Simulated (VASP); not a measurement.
Wanted: the native input for a VASP 6.6.1 run.

- Task: relaxation of cell and atoms
- Functional: PBE
- Potentials or basis: VASP PAW PBE potentials, release 64 (F_h)
- Cutoff: 1350 eV
- k mesh: 19 × 19 × 17
- Occupations: fermi-dirac, width 0.08 eV
- Spin: no spin polarisation
- Target pressure: 23 GPa
- Dipole correction: no
- Further INCAR settings: ALGO = Normal; EDIFF = 1e-07; IBRION = 2; EDIFFG = -0.005; NSW = 60; ISIF = 3

The structure of F lies in POSCAR:

```
F
1.0
    2.1598445172      0.0000000000      0.0000000000
   -1.0799222586      1.8704802201      0.0000000000
    0.0000000000      0.0000000000      2.0302538461
F
1
Direct
    0.0000000000      0.0000000000      0.0000000000
```

These files were run (other wordings do the same):

INCAR

```
  PREC = Accurate
  ENCUT = 1350
  EDIFF = 1E-7
  ISMEAR = -1
  SIGMA = 0.08
  LREAL = F
  LASPH = T
  NELM = 120
  ALGO = Normal
  ISIF = 3
  LWAVE = F
  LCHARG = F
  GGA = PE
  IBRION = 2
  NSW = 60
  EDIFFG = -0.005
  PSTRESS = 230.0
  GGA_COMPAT = F
  NELMIN = 4
```

KPOINTS

```
Automatic mesh
0
Gamma
  19 19 17
```

Potentials or basis: VASP PAW PBE potentials, release 64 (F_h).

Run with:

```bash
$ cat potpaw_PBE.64/F_h/POTCAR > POTCAR
$ mpirun -np 1 vasp_std > vasp.out
```

It gave:

```json
{
  "Relaxed volume": "8.66 Å³/atom",
  "Relaxed cell": "a = 2.453 Å, b = 2.453 Å, c = 1.661 Å, α = 90.00°, β = 90.00°, γ = 120.00°",
  "Space group after relaxing (to 0.1 Å)": "P6/mmm (No. 191)",
  "Energy change on relaxing (the run minimises the enthalpy)": "-471.6 meV/atom",
  "Ionic steps": "12",
  "Pressure after relaxing": "23.1 GPa",
  "Band gap on the k mesh": "zero (an odd number of electrons rules out a gap without spin polarisation)"
}
```

Caveat: the cell is relaxed towards a set pressure, so the run minimises the enthalpy, not the energy; a cell axis changed by over 15 % at a fixed basis, so the end point is rough; an odd number of electrons without spin polarisation forces a metal; a magnetic or distorted state may lie lower.

Wall time 3 min on 1 thread of Intel(R) Xeon(R) 6975P-C (Granite Rapids) (shared host), peak memory 0.2 GiB.
